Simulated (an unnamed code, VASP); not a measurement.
# One calculation of GaSb, two programs

```
Ga Sb
1.0
    -0.08792    3.06993    3.06993
     3.06993   -0.08792    3.06993
     3.06993    3.06993   -0.08792
Ga Sb
1 1
Direct
  0.99805 0.99805 0.99805
  0.25195 0.25195 0.25195
```

Change from the starting cell: epitaxial_111 strain +3.0%.

Alike in both runs: task single point; functional PBE; k mesh 8 × 8 × 8; occupations fermi-dirac, width 0.02 eV; no spin polarisation.

```csv
,VASP,unnamed code
version,VASP 6.6.1,unnamed code
potentials or method,"VASP PAW PBE potentials, release 64 (Ga_d, Sb)","plane waves, PAW"
plane-wave cutoff (eV),520,420
valence electrons in the cell,18,28
```

The unnamed code gave:

- pressure (GPa): -0.2
- traceless stress, the component that is largest in VASP (GPa): 0.99
- rms of the force components (eV/Å): 0.017

Estimate VASP's values.

pressure (GPa): -0.2; traceless stress, the component that is largest in VASP (GPa): 0.99; rms of the force components (eV/Å): 0.018.

Atom by atom the forces differ by 0.001 eV/Å (rms over components). VASP's potentials hold 18 valence electrons a cell and the unnamed code's 28, so a difference there can come from the potentials and not from the codes.

Neither program's run includes spin-orbit coupling.

Cost of the runs:

|  | VASP | unnamed code |
| --- | --- | --- |
| wall time | not given | 2.8 s |
| run on | 1 core | 2 threads |
| processor | Intel Xeon 8259CL | AMD EPYC 7R13 (Zen 3) |
| launch command | `mpirun -np 1 vasp_std > vasp.out` | `dft run input.yaml --threads 2 --pin off --max-ram 29491MiB --backend cpu --events-out ev --progress --plain --runs-dir out` |

Each time is that of a single run on a shared host, so it is rough. A run may also have computed things that aren't shown. The unnamed code was a development build. These times show the scale of the cost.
